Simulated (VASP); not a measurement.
# Ga16HN16 (a cell with a defect): single point with PBE

Ga16HN16 (a cell with a defect):

```
Ga N H
1.0
     6.43724    0.00000    0.00000
    -3.21862    5.57482    0.00000
     0.00000    0.00000   10.48707
Ga N H
16 16 1
Direct
  0.33333 0.16667 0.24957
  0.16667 0.33333 0.49957
  0.33333 0.16667 0.74957
  0.16667 0.33333 0.99957
  0.33333 0.66667 0.24957
  0.16667 0.83333 0.49957
  0.33333 0.66667 0.74957
  0.16667 0.83333 0.99957
  0.83333 0.16667 0.24957
  0.66667 0.33333 0.49957
  0.83333 0.16667 0.74957
  0.66667 0.33333 0.99957
  0.83333 0.66667 0.24957
  0.66667 0.83333 0.49957
  0.83333 0.66667 0.74957
  0.66667 0.83333 0.99957
  0.33333 0.16667 0.43793
  0.16667 0.33333 0.18793
  0.33333 0.16667 0.93793
  0.16667 0.33333 0.68793
  0.33333 0.66667 0.43793
  0.16667 0.83333 0.18793
  0.33333 0.66667 0.93793
  0.16667 0.83333 0.68793
  0.83333 0.16667 0.43793
  0.66667 0.33333 0.18793
  0.83333 0.16667 0.93793
  0.66667 0.33333 0.68793
  0.83333 0.66667 0.43793
  0.66667 0.83333 0.18793
  0.83333 0.66667 0.93793
  0.66667 0.83333 0.68793
  0.00000 0.00000 0.09375
```

```json
{
  "Program": "VASP 6.6.1",
  "Task": "single point",
  "Functional": "PBE",
  "Potentials or basis": "VASP PAW PBE potentials, release 64 (Ga_d, N, H)",
  "Cutoff": "520 eV",
  "k mesh": "1 × 1 × 1, shifted",
  "Occupations": "gaussian, width 0.01 eV",
  "Spin": "no spin polarisation",
  "Dipole correction": "no",
  "Charge": "-1",
  "Further INCAR settings": "LREAL = Auto; ALGO = Normal; EDIFF = 1e-06; NBANDS = 166; ISYM = -1; NELECT = 290.0"
}
```

* Largest force: 2.248 eV/Å

Forces on the atoms (eV/Å):
```
Ga  -0.377 -0.341 -0.805
Ga  -0.060  0.195 -0.156
Ga   0.233  0.035  0.543
Ga  -0.008 -1.828  0.683
Ga   0.086 -0.044 -0.217
Ga   0.068 -0.047 -0.172
Ga   0.033 -0.037  0.228
Ga  -1.691  0.960  0.619
Ga   0.464 -0.284 -0.738
Ga  -0.065  0.024  0.055
Ga  -0.115  0.080  0.528
Ga  -0.069  0.032 -0.589
Ga   0.089  0.499 -0.813
Ga  -0.210 -0.039 -0.160
Ga   0.091 -0.228  0.573
Ga   1.604  0.909  0.690
N    0.001 -0.007  0.209
N   -0.225  1.680  1.476
N    0.872  0.398 -1.131
N   -0.001  0.005 -0.123
N    0.119 -0.072  0.730
N    1.193 -0.720  1.142
N    0.021  0.007 -0.246
N   -0.006  0.008 -0.176
N    0.016 -0.002  0.250
N   -0.012  0.012  0.306
N   -0.811  0.509 -0.907
N   -0.019  0.007 -0.576
N    0.004 -0.006  0.232
N   -1.510 -0.639  1.528
N    0.111 -0.985 -1.148
N    0.022  0.025 -0.128
H    0.151 -0.106 -1.707
```

Levels at points of the mesh, in eV from the Fermi level:
```csv
k point,band 142,band 143,band 144,band 145,band 146,band 147,band 148,band 149
"(0.25, 0.25, 0.25)",-3.85,-3.43,-3.41,-0.08,1.05,1.82,1.87,1.94
```

It took 4.4 min on 1 thread of Intel Xeon 8259CL, with other jobs on the host, peak memory 0.45 GiB.

Caveat: the cell carries a net charge on a neutralising background, which shifts energy and pressure; the cell is charged against a uniform background, so pressure and absolute levels hang on convention.
